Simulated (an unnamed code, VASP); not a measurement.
**One calculation of ZnO, two programs**

```xyz
4
Lattice="3.2095 0.0000 0.0000 -1.6047 2.7795 0.0000 0.0000 0.0000 5.2924" Properties=species:S:1:pos:R:3 pbc="T T T"
Zn    0.0000    1.8530    0.0222
Zn    1.6047    0.9265    2.6684
O     0.0000    1.8530    1.9995
O     1.6047    0.9265    4.6457
```

Change from the starting cell: strained cell.

Alike in both runs: functional PBEsol; k mesh 9 × 9 × 4; occupations gaussian, width 0.02 eV; no spin polarisation.

The unnamed code relaxed the structure, and its values are those at the end. VASP's run is a single point on that final structure, the one shown.

```csv
,VASP,unnamed code
version,VASP 6.6.1,unnamed code
potentials or method,"VASP PAW PBE potentials, release 64 (Zn, O)","scalar-relativistic, plane waves, PAW"
plane-wave cutoff (eV),600,420
valence electrons in the cell,36,36
```

```csv
,VASP,unnamed code,unnamed code less VASP
gap on the k mesh at the Fermi level (eV),0.66,0.67,+0.015
least direct gap on the mesh (eV),0.66,0.67,+0.015
pressure (GPa),0.2,-0.4,-0.53
```

VASP's potentials were made for PBE, not for PBEsol. The unnamed code's warnings: stress scf threshold loose.

Time and hardware:

|  | unnamed code | VASP |
| --- | --- | --- |
| wall time | 1.9 s | not given |
| run on | 8 threads | 1 core |
| processor | Intel Xeon Platinum 8488C (Sapphire Rapids) | Intel Xeon 8259CL |
| launch command | `dft run input.yaml --threads 8 --pin off --max-ram 22528MiB --backend cpu --events-out ev --progress --plain --runs-dir out` | `mpirun -np 1 vasp_std > vasp.out` |

Each time is that of a single run on a host shared with other jobs, which can slow it. The unnamed code's time covers its whole relaxation, of 4 steps. The unnamed code was a development build.
